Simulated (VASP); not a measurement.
A run of VASP 6.6.1:

Contents of INCAR:

```
PREC = Accurate
ENCUT = 520
EDIFF = 1E-6
ISMEAR = 0
SIGMA = 0.1
LREAL = F
LASPH = T
NELM = 60
ALGO = Fast
ISIF = 2
LWAVE = F
LCHARG = F
LDIPOL = T
IDIPOL = 3
DIPOL = 0.5 0.5 0.339
GGA = PE
NBANDS = 26
```

Contents of KPOINTS:

```
regular mesh
0
Gamma
  9 9 1
```

POSCAR

```
Al4Cu2H
1.0
    4.0889418899      0.0000000000      0.0000000000
    2.0442840433      3.5412354524      0.0000000000
    0.0000000000      0.0000000000     20.3610078836
Al Cu H
4 2 1
Direct
    0.6667174561      0.6667174561      0.1964539291
    0.3334044385      0.3334044385      0.2784404877
    0.0000542489      0.0000542489      0.3605162434
    0.6667259434      0.6667259434      0.4351949537
    0.0000609473      0.0000609473      0.2374472084
    0.3333908767      0.3333908767      0.4027831442
    0.7778370545      1.0000592768      0.4646955482
```

Potentials or basis: VASP PAW PBE potentials, release 64 (Al, Cu, H).

Launch:

```console
$ cat potpaw_PBE.64/Al/POTCAR potpaw_PBE.64/Cu/POTCAR potpaw_PBE.64/H/POTCAR > POTCAR
$ mpirun -np 1 vasp_std > vasp.out
```

Hardware: 1 thread of Oxide Virtual Turin-like Processor, with other jobs on the host.

Problem. Estimate the wall time of this run.

Solution. Wall time 16 min on 1 thread of Oxide Virtual Turin-like Processor (shared host), peak memory 0.52 GiB. Counts: scf iterations 26, k points 41.
